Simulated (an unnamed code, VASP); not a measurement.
Two plane-wave programs on Ta2Al3Sn

```
Ta Al Sn
1.0
     3.89945    0.00000    0.00000
     0.00000    3.89945    0.00000
     0.00000    0.00000    7.21205
Ta Al Sn
2 3 1
Direct
  0.50000 0.00000 0.30680
  0.00000 0.50000 0.69320
  0.00000 0.00000 0.00000
  0.50000 0.00000 0.67947
  0.00000 0.50000 0.32053
  0.50000 0.50000 0.00000
```

Change from the starting cell: species swapped into the Mn3CoAs2 type (P-4m2, No. 115).

Alike in both runs: functional PBE; k mesh 4 × 4 × 4; occupations gaussian, width 0.1 eV; no spin polarisation.

The unnamed code relaxed the structure, and its values are those at the end. VASP's run is a single point on that final structure, the one shown.

|  | VASP | unnamed code |
| --- | --- | --- |
| version | VASP 6.6.1 | unnamed code |
| potentials or method | VASP PAW PBE potentials, release 64 (Ta_pv, Al, Sn_d) | scalar-relativistic, plane waves, PAW |
| plane-wave cutoff (eV) | 520 | 420 |
| valence electrons in the cell | 45 | 49 |

```tsv
	VASP	unnamed code	unnamed code less VASP
gap on the k mesh at the Fermi level (eV)	none	none	-
pressure (GPa)	0.0	0.0	0.00
rms of the force components (eV/Å)	0.014	0.015	+0.0013
```

A gap of «none» marks a metal or a gap that the smearing closes. VASP's potentials hold 45 valence electrons a cell and the unnamed code's 49, so a difference there can come from the potentials and not from the codes.

The k mesh is coarse, so the values compare programs but aren't converged. Spin-orbit coupling is off throughout.

Run times:

|  | unnamed code | VASP |
| --- | --- | --- |
| wall time | 36 s | not given |
| run on | 1 thread | 1 core |
| processor | Intel Xeon Platinum 8259CL (Skylake/Cascade Lake) | Intel Xeon Platinum 8259CL (Skylake/Cascade Lake) |
| launch command | `dft run input.yaml --threads 1 --pin off --max-ram 2560MiB --backend cpu --events-out ev --progress --plain --runs-dir out` | `mpirun -np 1 vasp_std > vasp.out` |

Each run was timed once on a shared host, so it is rough. The unnamed code's time covers its whole relaxation, of 6 steps. The unnamed code was a development build.
